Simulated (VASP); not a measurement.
# TePb (Fm-3m) in VASP: elastic constants with RPBE

Aim: the elastic constants of TePb with RPBE.

Program: VASP 6.6.1. These are calculated values, not measurements. Logs are shortened: lines on timing, memory, paths and dates and some standing lists are left out, and cuts for length are marked.

**1. The cell of the first run**

Symmetry: Fm-3m, No. 225, cubic system. The conventional cell has a = 6.462 Å, b = 6.462 Å, c = 6.462 Å, α = 90.00°, β = 90.00°, γ = 90.00°. Within 4.3 Å of Pb (site symmetry m-3m) lie 6 Te at 3.23 Å. Te (site symmetry m-3m) has 6 Pb at 3.23 Å within 4.3 Å.

**2. Elastic constants, RPBE**

INCAR reads:

```
SYSTEM = TePb
  ALGO = Normal
  EDIFF = 1E-8
  ENCUT = 500
  GGA = RP
  GGA_COMPAT = .False.
  IBRION = 6
  ISIF = 3
  ISMEAR = 0
  LASPH = .True.
  LCHARG = .False.
  LREAL = .False.
  LWAVE = .False.
  NBANDS = 17
  NELM = 120
  NFREE = 2
  NSW = 1
  POTIM = 0.015
  PREC = Accurate
  SIGMA = 0.01
```

KPOINTS reads:

```
k-points
0
Gamma
  5 5 5
  0 0 0
```

POSCAR reads:

```
TePb
1.0
    0.0000000000      3.2310000000      3.2310000000
    3.2310000000      0.0000000000      3.2310000000
    3.2310000000      3.2310000000      0.0000000000
Pb Te
1 1
Direct
    0.0000000000      0.0000000000      0.0000000000
    0.5000000000      0.5000000000      0.5000000000
```

Potentials or basis: VASP PAW PBE potentials, release 64 (Pb_d, Te).

Launch:

```sh
cat potpaw_PBE.64/Pb_d/POTCAR potpaw_PBE.64/Te/POTCAR > POTCAR
mpirun -np 1 vasp_std > vasp.out
```

OUTCAR:

```text
SYSTEM = TePb
   EDIFF = 1E-8
   ENCUT = 500
   GGA = RP
   IBRION = 6
   ISIF = 3
   ISMEAR = 0
   LASPH = .True.
   LREAL = .False.
   NELM = 120
   NFREE = 2
   NSW = 1
   POTIM = 0.015
   PREC = Accurate

 ion  position               nearest neighbor table
   1  0.000  0.000  0.000-   2 3.23   2 3.23   2 3.23   2 3.23   2 3.23   2 3.23
   2  0.500  0.500  0.500-   1 3.23   1 3.23   1 3.23   1 3.23   1 3.23   1 3.23

  LATTYP: Found a face centered cubic cell.
 ALAT       =     6.4620000000

  Lattice vectors:

 A1 = (   0.0000000000,   3.2310000000,   3.2310000000)
 A2 = (   3.2310000000,   0.0000000000,   3.2310000000)
 A3 = (   3.2310000000,   3.2310000000,   0.0000000000)

Analysis of symmetry for initial positions (statically):
=====================================================================
 Subroutine PRICEL returns:
 Original cell was already a primitive cell.

 Routine SETGRP: Setting up the symmetry group for a
 face centered cubic supercell.

 Subroutine GETGRP returns: Found 48 space group operations
 (whereof 48 operations were pure point group operations)
 out of a pool of 48 trial point group operations.

The static configuration has the point symmetry O_h .

Analysis of symmetry for dynamics (positions and initial velocities):
=====================================================================
 Subroutine PRICEL returns:
 Original cell was already a primitive cell.

 Routine SETGRP: Setting up the symmetry group for a
 face centered cubic supercell.

 Subroutine GETGRP returns: Found 48 space group operations
 (whereof 48 operations were pure point group operations)
 out of a pool of 48 trial point group operations.

The dynamic configuration has the point symmetry O_h .

 Subroutine INISYM returns: Found 48 space group operations
 (whereof 48 operations are pure point group operations),
 and found     1 'primitive' translations

[... 310 lines left out ...]

 number of electron      20.0000002 magnetization

 Free energy of the ion-electron system (eV)
  ---------------------------------------------------
  ext. energy  EPLUGINS =         0.00000000
  ---------------------------------------------------
  free energy    TOTEN  =        -6.77801539 eV

  energy without entropy =       -6.77801539  energy(sigma->0) =       -6.77801539

 E-fermi :   5.6760     XC(G=0):  -9.1730

 val. band max:        5.5786127849   @ k =   0.0000  -0.2000   0.2000
 cond. band min:       6.8483939078   @ k =   0.4000   0.0000   0.0000
 fundamental gap:      1.2697811229
 Fermi energy:         5.6760215692

 k-point     1 :       0.0000    0.0000    0.0000
  band No.  band energies     occupation
      1     -11.0506      2.00000
      2     -11.0505      2.00000
      3     -11.0448      2.00000
      4     -11.0448      2.00000
      5     -11.0448      2.00000
      6      -6.2573      2.00000
[... 378 lines left out ...]
  FREE ENERGIE OF THE ION-ELECTRON SYSTEM (eV)
  ---------------------------------------------------
  free  energy   TOTEN  =        -6.7780153889 eV

  energy  without entropy=       -6.7780153889  energy(sigma->0) =       -6.77801539

 INTERNAL STRAIN TENSORS FROM STRAINED CELLS
 ============================================

 INTERNAL STRAIN TENSOR FOR ION    1 for displacements in x,y,z  (eV/Angst):
          X           Y           Z          XY          YZ          ZX
  --------------------------------------------------------------------------------
  x     0.00000    -0.00000     0.00000     0.00000     0.00000     0.00000
  y    -0.00000     0.00000    -0.00000    -0.00000    -0.00000     0.00000
  z     0.00000     0.00000     0.00000    -0.00000     0.00000     0.00000

 INTERNAL STRAIN TENSORS FROM DISPLACED ATOMS
 ============================================

 INTERNAL STRAIN TENSOR FOR ION    1 for displacements in x,y,z  (eV/Angst):
          X           Y           Z          XY          YZ          ZX
  --------------------------------------------------------------------------------
  x     0.00000     0.00000     0.00000     0.00000     0.00000     0.00000
  y     0.00000     0.00000     0.00000     0.00000     0.00000     0.00000
  z     0.00000     0.00000     0.00000     0.00000     0.00000     0.00000

 INTERNAL STRAIN TENSOR FOR ION    2 for displacements in x,y,z  (eV/Angst):
          X           Y           Z          XY          YZ          ZX
  --------------------------------------------------------------------------------
  x     0.00000     0.00000     0.00000     0.00000     0.00000     0.00000
  y     0.00000     0.00000     0.00000     0.00000     0.00000     0.00000
  z     0.00000     0.00000     0.00000     0.00000     0.00000     0.00000

 Eigenvectors and eigenvalues of the dynamical matrix
 ----------------------------------------------------

   1 f  =    1.211782 THz     7.613852 2PiTHz   40.420703 cm-1     5.011526 meV
             X         Y         Z           dx          dy          dz
      0.000000  0.000000  0.000000     0.000000    0.620174    0.000000
      3.231000  3.231000  3.231000     0.000000   -0.784464    0.000000
[... 21 lines left out ...]
   6 f/i=    0.004353 THz     0.027352 2PiTHz    0.145207 cm-1     0.018003 meV
             X         Y         Z           dx          dy          dz
      0.000000  0.000000  0.000000     0.000000    0.000000    0.784464
      3.231000  3.231000  3.231000     0.000000    0.000000    0.620174

--------------------------------------------------------------------------------------------------------

 ELASTIC MODULI CONTR FROM IONIC RELAXATION (kBar)
 Direction    XX          YY          ZZ          XY          YZ          ZX
 --------------------------------------------------------------------------------
 XX           0.0000      0.0000      0.0000      0.0000      0.0000      0.0000
 YY           0.0000      0.0000      0.0000      0.0000      0.0000      0.0000
 ZZ           0.0000      0.0000      0.0000      0.0000      0.0000      0.0000
 XY           0.0000      0.0000      0.0000      0.0000      0.0000      0.0000
 YZ           0.0000      0.0000      0.0000      0.0000      0.0000      0.0000
 ZX           0.0000      0.0000      0.0000      0.0000      0.0000      0.0000
 --------------------------------------------------------------------------------

 TOTAL ELASTIC MODULI (kBar)
 Direction    XX          YY          ZZ          XY          YZ          ZX
 --------------------------------------------------------------------------------
 XX        1299.6536     42.0288     42.0288      0.0000     -0.0000     -0.0000
 YY          42.0288   1299.6536     42.0288      0.0000      0.0000     -0.0000
 ZZ          42.0288     42.0288   1299.6536     -0.0000      0.0000      0.0000
 XY           0.0000      0.0000     -0.0000    134.2326     -0.0000      0.0000
 YZ          -0.0000      0.0000      0.0000     -0.0000    134.2326      0.0000
 ZX          -0.0000     -0.0000      0.0000      0.0000      0.0000    134.2326
 --------------------------------------------------------------------------------
```

stdout:

```text
POSCAR found type information on POSCAR PbTe
 POSCAR found :  2 types and       2 ions
 scaLAPACK will be used
 -----------------------------------------------------------------------------
|                                                                             |
|                                                                             |
|     You enforced a specific xc type in the INCAR file but a different       |
|     I HOPE YOU KNOW WHAT YOU ARE DOING!                                     |
|                                                                             |
[... 33 lines left out ...]
 Finite differences progress:
 bond charge predicted
 Finite differences progress:
 bond charge predicted
 Finite differences progress:
 bond charge predicted
 Finite differences progress:
 bond charge predicted
 Finite differences progress:
 bond charge predicted
 Finite differences progress:
```

Wall time 6.9 min (1 thread of Intel Xeon 6975P-C (Granite Rapids), shared host); peak memory 0.27 GiB.

What came out:

- Elastic constants C11, C12, C44: 134, 8, 13 GPa
- Voigt bulk modulus: 50 GPa
- Highest phonon frequency at Γ, LO-TO splitting left out: 40 cm⁻¹

Phonon frequencies in cm⁻¹ (negative: imaginary):
| q point | frequencies |
| --- | --- |
| (0.000, 0.000, 0.000) | 0 0 0 40 40 40 |

Elastic tensor in Voigt notation (GPa, in the Cartesian axes of the cell as first typed):
```
134   8   8   0   0   0
  8 134   8   0   0   0
  8   8 134   0   0   0
  0   0   0  13   0   0
  0   0   0   0  13   0
  0   0   0   0   0  13
```

Clamped-ion elastic tensor (GPa):
```
134   8   8   0   0   0
  8 134   8   0   0   0
  8   8 134   0   0   0
  0   0   0  13   0   0
  0   0   0   0  13   0
  0   0   0   0   0  13
```

On the elastic constants: the cell is under a pressure of 3.6 GPa, the mean of the first three numbers on OUTCAR's first "in kB" line. By convention, VASP's IBRION = 6 tables give the curvature of the energy in logarithmic strain, while the moduli and stability follow from the slopes of stress against strain. In a stressed cell the two differ by the pressure in the nine constants of the upper-left block (C11, C12, …, C33). So 3.6 GPa was added to those nine, and the others, such as C44, are unchanged. That makes C11 134 GPa in place of 130, and the Voigt bulk modulus 50 GPa in place of 46. The table in the OUTCAR excerpt is as VASP printed it.

Caveat: the cell is under stress, which shifts elastic constants; this odd mesh misses L, so gap, dielectric constants and Born charges aren't listed; the PAW data sets were made with another functional, which shifts forces and pressure a little; spin-orbit coupling is left out, which moves the levels of the heavy elements.
